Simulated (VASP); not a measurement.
# ZnC2 (I4/mmm) in VASP: further runs

The runs below take ZnC2 through single point, with PBE.

Program: VASP 6.6.1. These are calculated values, not measurements. Logs are shortened: lines on timing, memory, paths and dates and some standing lists are left out, and cuts for length are marked.

## 1. The cell of the first run

Symmetry: I4/mmm, No. 139, tetragonal system. The conventional cell has a = 3.493 Å, b = 3.493 Å, c = 5.077 Å, α = 90.00°, β = 90.00°, γ = 90.00°. Zn (site symmetry 4/mmm) has 2 C at 1.92 Å within 2.5 Å. Within 1.7 Å of C (site symmetry 4mm) lie 1 C at 1.24 Å.

## 2. Single point, PBE

Input file INCAR:

```
SYSTEM = ZnC2
ALGO = Normal
EDIFF = 1E-7
ENCUT = 520
GGA = PE
ISIF = 2
ISMEAR = 0
LASPH = .TRUE.
LCHARG = .FALSE.
LREAL = .FALSE.
LWAVE = .FALSE.
NBANDS = 17
NELM = 100
PREC = Accurate
SIGMA = 0.01
```

Input file KPOINTS:

```
k-points
0
G
  8 8 8
  0 0 0
```

Input file POSCAR:

```
ZnC2
1.0
   -1.7462956759      1.7462956759      2.5383920842
    1.7462956759     -1.7462956759      2.5383920842
    1.7462956759      1.7462956759     -2.5383920842
Zn C
1 2
Direct
    0.0000000000      0.0000000000      0.0000000000
    0.6223353108      0.6223353108      0.0000000000
    0.3776646892      0.3776646892      0.0000000000
```

Potentials or basis: VASP PAW PBE potentials, release 64 (Zn, C).

Started as:

```
> cat potpaw_PBE.64/Zn/POTCAR potpaw_PBE.64/C/POTCAR > POTCAR
> mpirun -np 1 vasp_std > vasp.out
```

OUTCAR:

```text
SYSTEM = ZnC2
   EDIFF = 1E-7
   ENCUT = 520
   GGA = PE
   ISIF = 2
   ISMEAR = 0
   LASPH = .TRUE.
   LREAL = .FALSE.
   NELM = 100
   PREC = Accurate

 ion  position               nearest neighbor table
   1  0.000  0.000  0.000-   2 1.92   3 1.92   2 2.55   2 2.55   2 2.55   3 2.55   3 2.55   3 2.55
                             2 2.55   3 2.55
   2  0.622  0.622  0.000-   3 1.24   1 1.92   1 2.55   1 2.55   1 2.55   1 2.55
   3  0.378  0.378  0.000-   2 1.24   1 1.92   1 2.55   1 2.55   1 2.55   1 2.55

  LATTYP: Found a body centered tetragonal cell.
 ALAT       =     3.4925913518
 C/A-ratio  =     1.4535866516

  Lattice vectors:

 A1 = (  -1.7462956759,   1.7462956759,   2.5383920842)
 A2 = (   1.7462956759,  -1.7462956759,   2.5383920842)
 A3 = (   1.7462956759,   1.7462956759,  -2.5383920842)

Analysis of symmetry for initial positions (statically):
=====================================================================
 Subroutine PRICEL returns:
 Original cell was already a primitive cell.

 Routine SETGRP: Setting up the symmetry group for a
 body centered tetragonal supercell.

 Subroutine GETGRP returns: Found 16 space group operations
 (whereof 16 operations were pure point group operations)
 out of a pool of 16 trial point group operations.

The static configuration has the point symmetry D_4h.

Analysis of symmetry for dynamics (positions and initial velocities):
=====================================================================
 Subroutine PRICEL returns:
 Original cell was already a primitive cell.

 Routine SETGRP: Setting up the symmetry group for a
 body centered tetragonal supercell.

 Subroutine GETGRP returns: Found 16 space group operations
 (whereof 16 operations were pure point group operations)
 out of a pool of 16 trial point group operations.

The dynamic configuration has the point symmetry D_4h.

 Subroutine INISYM returns: Found 16 space group operations
 (whereof 16 operations are pure point group operations),
 and found     1 'primitive' translations

----------------------------------------------------------------------------------------

                                     Primitive cell

  volume of cell :      30.9638

  direct lattice vectors                    reciprocal lattice vectors
    -1.746295676  1.746295676  2.538392084     0.000000000  0.286320356  0.196975086
     1.746295676 -1.746295676  2.538392084     0.286320356  0.000000000  0.196975086
     1.746295676  1.746295676 -2.538392084     0.286320356  0.286320356  0.000000000

  length of vectors
     3.541543667  3.541543667  3.541543667     0.347532058  0.347532058  0.404918131

  position of ions in fractional coordinates (direct lattice)
     0.000000000  0.000000000  0.000000000
     0.622335311  0.622335311  0.000000000
     0.377664689  0.377664689  0.000000000

  ion indices of the primitive-cell ions
   primitive index   ion index
                 1           1
                 2           2
                 3           3

----------------------------------------------------------------------------------------

 KPOINTS: k-points

Automatic generation of k-mesh.
 Grid dimensions read from file:
 generate k-points for:    8    8    8

 Generating k-lattice:

  Cartesian coordinates                     Fractional coordinates (reciprocal lattice)
     0.000000000  0.035790045  0.024621886     0.125000000 -0.000000000  0.000000000
     0.035790045  0.000000000  0.024621886    -0.000000000  0.125000000  0.000000000
     0.035790045  0.035790045  0.000000000     0.000000000  0.000000000  0.125000000

  Length of vectors
     0.043441507  0.043441507  0.050614766

  Shift w.r.t. Gamma in fractional coordinates (k-lattice)
     0.000000000  0.000000000  0.000000000

 Subroutine IBZKPT returns following result:
 ===========================================

 Found     59 irreducible k-points:

 Following reciprocal coordinates:
            Coordinates               Weight
  0.000000  0.000000  0.000000      1.000000
  0.125000  0.000000 -0.000000      8.000000
  0.250000  0.000000 -0.000000      8.000000
  0.375000  0.000000 -0.000000      8.000000
  0.500000  0.000000 -0.000000      4.000000
  0.125000  0.125000 -0.000000      8.000000
[... 16 lines left out ...]
  0.250000  0.125000  0.125000     16.000000
  0.375000  0.125000  0.125000      8.000000
 [... further k-points ...]
   k-points           NKPTS =     59   k-points in BZ     NKDIM =     59   number of bands    NBANDS=     17
   number of dos      NEDOS =    301   number of ions     NIONS =      3
   total plane-waves  NPLWV =  21952
   dimension x,y,z NGX =    28 NGY =   28 NGZ =   28
   dimension x,y,z NGXF=    56 NGYF=   56 NGZF=   56
   ions per type =               1   2
   NGX,Y,Z   is equivalent  to a cutoff of  13.14, 13.14, 13.14 a.u.
   NGXF,Y,Z  is equivalent  to a cutoff of  26.29, 26.29, 26.29 a.u.
 SYSTEM =  ZnC2
   PREC   = accura    normal or accurate (medium, high low for compatibility)
   ISTART =      0    job   : 0-new  1-cont  2-samecut
   ICHARG =      2    charge: 1-file 2-atom 10-const
   ISPIN  =      1    spin polarized calculation?
   LNONCOLLINEAR =      F non collinear calculations
   LSORBIT =      F    spin-orbit coupling
   LASPH  =      T    aspherical Exc in radial PAW
   ENCUT  =  520.0 eV  38.22 Ry    6.18 a.u.   6.58  6.58  6.58*2*pi/ulx,y,z
   NELM   =    100;   NELMIN=  2; NELMDL= -5     # of ELM steps
   EDIFF  = 0.1E-06   stopping-criterion for ELM
   LREAL  =      F    real-space projection
   EDIFFG = 0.1E-05   stopping-criterion for IOM
   NSW    =      0    number of steps for IOM
   IBRION =     -1    ionic relax: 0-MD 1-quasi-New 2-CG
   NFREE  =      0    steps in history (QN), initial steepest desc. (CG)
   ISIF   =      2    stress and relaxation
   ISYM   =      2    0-nonsym 1-usesym 2-fastsym
   POTIM  = 0.5000    time-step for ionic-motion
   TEBEG  =    0.0;   TEEND  =   0.0 temperature during run
   PSTRESS=    0.0 pullay stress
   NELECT =      20.0000    total number of electrons
   NUPDOWN=      -1.0000    fix difference up-down
   EMIN   =  10.00;   EMAX   =-10.00  energy-range for DOS
   EFERMI =   0.00;   METHOD = LEGACY
   ISMEAR =     0;   SIGMA  =   0.01  broadening in eV -4-tet -1-fermi 0-gaus
   EFERMI_NEDOS =   21; number of points for ismear=-14 and -15
   IALGO  =     38    algorithm
   IMIX   =      4    mixing-type and parameters
     AMIX     =   0.40;   BMIX     =  1.00
     AMIX_MAG =   1.60;   BMIX_MAG =  1.00
  volume/ion in A,a.u.               =      10.32        69.65
  Fermi-wavevector in a.u.,A,eV,Ry     =   1.415142  2.674231 27.247400  2.002627
  Thomas-Fermi vector in A             =   2.536611
   LORBIT       =      0    0 simple, 1 ext, 2 COOP (PROOUT), +10 PAW based schemes
   GGA     = PE    functional components
   LHFCALC =     F    Hartree Fock is set to
   AEXX    =    0.0000 exact exchange contribution
   IVDW    =     0    specifies the selected vdW correction
   LEPSILON=     F    determine dielectric tensor
   LRPA    =     F    only Hartree local field effects (RPA)
 non-spin polarized calculation
 Gauss-broadening in eV      SIGMA  =   0.01
  energy-cutoff  :      520.00
  volume of cell :       30.96
 maximum number of plane-waves:       869
 NGX is ok and might be reduce to    28
   NGX = 13   NGY = 13   NGZ = 13

 number of electron      19.9999997 magnetization

 Free energy of the ion-electron system (eV)
  ---------------------------------------------------
  ext. energy  EPLUGINS =         0.00000000
  ---------------------------------------------------
  free energy    TOTEN  =       -16.22783164 eV

  energy without entropy =      -16.22783164  energy(sigma->0) =      -16.22783164

 E-fermi :   3.6027     XC(G=0): -11.3979

 val. band max:        3.4752525728   @ k =  -0.2500   0.2500   0.2500
 cond. band min:       5.1576330058   @ k =   0.5000   0.5000  -0.0000
 fundamental gap:      1.6823804329
 Fermi energy:         3.6026659031

 k-point     1 :       0.0000    0.0000    0.0000
  band No.  band energies     occupation
      1     -12.1605      2.00000
      2      -4.3109      2.00000
      3      -3.0446      2.00000
      4      -3.0446      2.00000
      5      -2.8988      2.00000
      6      -2.8410      2.00000
[... 9 lines left out ...]
     16      14.4671      0.00000
     17      15.5072      0.00000

 k-point     2 :       0.1250    0.0000   -0.0000
  band No.  band energies     occupation
      1     -12.0137      2.00000
      2      -4.4212      2.00000
      3      -3.0871      2.00000
      4      -3.0404      2.00000
      5      -2.8963      2.00000
      6      -2.8782      2.00000
[... 9 lines left out ...]
     16      15.1729      0.00000
     17      15.7025      0.00000

 k-point     3 :       0.2500    0.0000   -0.0000
  band No.  band energies     occupation
      1     -11.6189      2.00000
      2      -4.8054      2.00000
      3      -3.2316      2.00000
      4      -3.1458      2.00000
      5      -2.8706      2.00000
      6      -2.8432      2.00000
[... 9 lines left out ...]
     16      15.6605      0.00000
     17      17.6649      0.00000

 k-point     4 :       0.3750    0.0000   -0.0000
  band No.  band energies     occupation
      1     -11.1422      2.00000
      2      -5.3889      2.00000
      3      -3.4547      2.00000
      4      -3.2946      2.00000
      5      -2.7986      2.00000
      6      -2.7527      2.00000
[... 9 lines left out ...]
     16      16.4684      0.00000
     17      19.4750      0.00000
[... 343 lines left out ...]
      1     -11.3425      2.00000
      2      -4.8004      2.00000
      3      -3.3665      2.00000
      4      -3.2141      2.00000
      5      -2.8123      2.00000
      6      -2.7880      2.00000
[... 9 lines left out ...]
     16      17.8610      0.00000
     17      18.2311      0.00000

 k-point    23 :       0.2500    0.1250    0.1250
  band No.  band energies     occupation
      1     -10.9723      2.00000
      2      -5.1778      2.00000
      3      -3.4435      2.00000
      4      -3.2977      2.00000
      5      -2.7657      2.00000
      6      -2.7003      2.00000
[... 9 lines left out ...]
     16      18.4540      0.00000
     17      19.9169      0.00000

 k-point    24 :       0.3750    0.1250    0.1250
  band No.  band energies     occupation
      1     -10.8005      2.00000
      2      -5.3446      2.00000
      3      -3.4474      2.00000
      4      -3.3489      2.00000
      5      -2.7342      2.00000
      6      -2.7028      2.00000
[... 9 lines left out ...]
     16      18.5568      0.00000
     17      20.8786      0.00000

 [... further k-points ...]

------------------------ aborting loop because EDIFF is reached ----------------------------------------

  FORCE on cell =-STRESS in cart. coord.  units (eV):
  Direction    XX          YY          ZZ          XY          YZ          ZX
  --------------------------------------------------------------------------------------
  -------------------------------------------------------------------------------------
  Total        4.0918651      4.0918651      4.3565791      0.0000000     -0.0000000      0.0000000
  in kB      211.7276799    211.7276799    225.4249241      0.0000000     -0.0000000      0.0000000
  external PRESSURE =     216.2934280 kB  Pullay stress =       0.0000000 kB

 VOLUME and BASIS-vectors are now :
 -----------------------------------------------------------------------------
  energy-cutoff  :      520.00
  volume of cell :       30.96
      direct lattice vectors                 reciprocal lattice vectors
    -1.746295676  1.746295676  2.538392084     0.000000000  0.286320356  0.196975086
     1.746295676 -1.746295676  2.538392084     0.286320356  0.000000000  0.196975086
     1.746295676  1.746295676 -2.538392084     0.286320356  0.286320356  0.000000000

 POSITION                                       TOTAL-FORCE (eV/Angst)
 -----------------------------------------------------------------------------------
      0.00000      0.00000      0.00000         0.000000      0.000000      0.000000
      0.00000      0.00000      3.15946         0.000000      0.000000      0.074326
      0.00000      0.00000      1.91732        -0.000000     -0.000000     -0.074326
 -----------------------------------------------------------------------------------
    total drift:                               -0.000000     -0.000000     -0.000000

  FREE ENERGIE OF THE ION-ELECTRON SYSTEM (eV)
  ---------------------------------------------------
  free  energy   TOTEN  =       -16.2278316444 eV

  energy  without entropy=      -16.2278316444  energy(sigma->0) =      -16.22783164
```

It took 22 s on 1 thread of AMD EPYC 9R45 (Zen 5), shared host; peak memory 0.14 GiB.

What came out:

| Quantity | Value |
| --- | --- |
| Free energy | -16.2278 eV |
| Pressure | 21.6 GPa |
| Largest force | 0.074 eV/Å |
| Band gap on the k mesh | 1.68 eV, indirect (least direct gap 3.62 eV) |

Forces on the atoms (eV/Å):
```
Zn   0.000  0.000  0.000
C    0.000  0.000  0.074
C    0.000  0.000 -0.074
```

## 3. Single point, PBE

This run uses another cell than the first one, of 11.20 Å³/atom, 1.085 times its volume.

Input file INCAR:

```
SYSTEM = ZnC2
ALGO = Normal
EDIFF = 1E-6
ENCUT = 520
GGA = PE
ISIF = 2
ISMEAR = 0
LASPH = .TRUE.
LCHARG = .TRUE.
LELF = .TRUE.
LREAL = .FALSE.
LVHAR = .TRUE.
LWAVE = .FALSE.
NBANDS = 17
NELM = 60
PREC = Accurate
SIGMA = 0.01
```

KPOINTS is that of step 2.

Input file POSCAR:

```
ZnC2
1.0
   -1.8203764319      1.8203764319      2.5342777800
    1.8203764319     -1.8203764319      2.5342777800
    1.8203764319      1.8203764319     -2.5342777800
Zn C
1 2
Direct
    0.0000000000      0.0000000000      0.0000000000
    0.6225437052      0.6225437052      0.0000000000
    0.3774562948      0.3774562948      0.0000000000
```

Potentials or basis: VASP PAW PBE potentials, release 64 (Zn, C).

Started as:

```
> cat potpaw_PBE.64/Zn/POTCAR potpaw_PBE.64/C/POTCAR > POTCAR
> mpirun -np 1 vasp_std > vasp.out
```

It took 19 s on 1 thread of AMD EPYC 9R45 (Zen 5), shared host; peak memory 0.14 GiB.

It converged, with:

* Free energy: -16.5039 eV
* Pressure: 13.5 GPa
* Largest force: 0.067 eV/Å
* Band gap on the k mesh: 2.30 eV, indirect (least direct gap 3.95 eV)

Forces on the atoms (eV/Å):
```
Zn   0.000  0.000  0.000
C    0.000  0.000  0.067
C    0.000  0.000 -0.067
```

Stress tensor (GPa, compression positive):
```
13.04  0.00  0.00
 0.00 13.04  0.00
 0.00  0.00 14.47
```

Levels at points of the mesh, in eV from the valence-band top:
```
           k point  band 7  band 8  band 9  band 10  band 11  band 12  band 13  band 14
(0.00, 0.00, 0.00)   -4.35   -3.50   -1.30    -1.30     4.10     4.10     8.09    10.30
(0.50, 0.00, 0.00)   -5.22   -3.51   -1.44    -0.90     3.37     3.92     6.80     8.01
(0.50, 0.50, 0.00)   -5.54   -5.40   -3.31    -2.13     2.30     7.26     7.84     8.77
(0.50, 0.50, 0.50)   -5.87   -3.63   -3.63    -2.14     4.43     7.02     7.55     7.55
```

## 4. Single point, PBE

This run uses another cell than the first one, of 12.75 Å³/atom, 1.236 times its volume.

Input file INCAR:

```
SYSTEM = ZnC2
PREC = Accurate
ENCUT = 520
EDIFF = 1E-7
ISMEAR = 0
SIGMA = 0.01
LREAL = .FALSE.
LASPH = .TRUE.
NELM = 100
ALGO = Normal
ISIF = 2
LWAVE = .FALSE.
LCHARG = .FALSE.
GGA = PE
NBANDS = 17
```

Input file KPOINTS:

```
Automatic mesh
0
G
  8 8 8
  0 0 0
```

Input file POSCAR:

```
ZnC2
1.0
   -1.9454959358      1.9454959358      2.5270274567
    1.9454959358     -1.9454959358      2.5270274567
    1.9454959358      1.9454959358     -2.5270274567
Zn C
1 2
Direct
    0.0000000000      0.0000000000      0.0000000000
    0.6228381472      0.6228381472      0.0000000000
    0.3771618528      0.3771618528      0.0000000000
```

Started as:

```
> cat potpaw_PBE.64/Zn/POTCAR potpaw_PBE.64/C/POTCAR > POTCAR
> mpirun -np 1 vasp_std > vasp.out
```

Wall time 19 s (1 thread of AMD EPYC 9R45 (Zen 5), shared host); peak memory 0.15 GiB.

Results (log left out):

- Free energy: -16.7520 eV
- Pressure: 5.4 GPa
- Largest force: 0.056 eV/Å
- Band gap on the k mesh: 3.29 eV, indirect (least direct gap 4.07 eV)

Forces on the atoms (eV/Å):
```
Zn   0.000  0.000  0.000
C    0.000  0.000  0.056
C    0.000  0.000 -0.056
```

Stress tensor (GPa, compression positive):
```
5.00 0.00 0.00
0.00 5.00 0.00
0.00 0.00 6.29
```

Levels at points of the mesh, in eV from the valence-band top:
```tsv
k point	band 8	band 9	band 10	band 11	band 12	band 13
(0.00, 0.00, 0.00)	-3.46	-0.72	-0.72	4.76	4.76	8.02
(0.50, 0.00, 0.00)	-2.76	-1.01	-0.60	3.50	4.22	6.79
(0.50, 0.50, 0.00)	-4.32	-2.90	-1.16	3.29	7.59	8.11
(0.50, 0.50, 0.50)	-2.83	-2.83	-2.04	5.07	7.29	7.78
```

## 5. Summary

```csv
cell,gap on the mesh (eV),pressure (GPa),largest force (eV/Å)
"a = 3.542 Å, angles 120.9, 120.9, 88.4°, 3 atoms",1.68,21.6,0.07
"a = 3.612 Å, angles 119.5, 119.5, 90.9°, 3 atoms",2.30,13.5,0.07
"a = 3.736 Å, angles 117.2, 117.2, 94.9°, 3 atoms",3.29,5.4,0.06
```

Alike in all rows: task single point; level PBE; potentials or basis VASP PAW PBE potentials, release 64 (Zn, C); no spin polarisation; k mesh 8 × 8 × 8; cutoff (eV) 520; smearing gaussian 0.01 eV.

Total energies depend on the potentials used, so only differences within one code and one set of settings carry meaning.
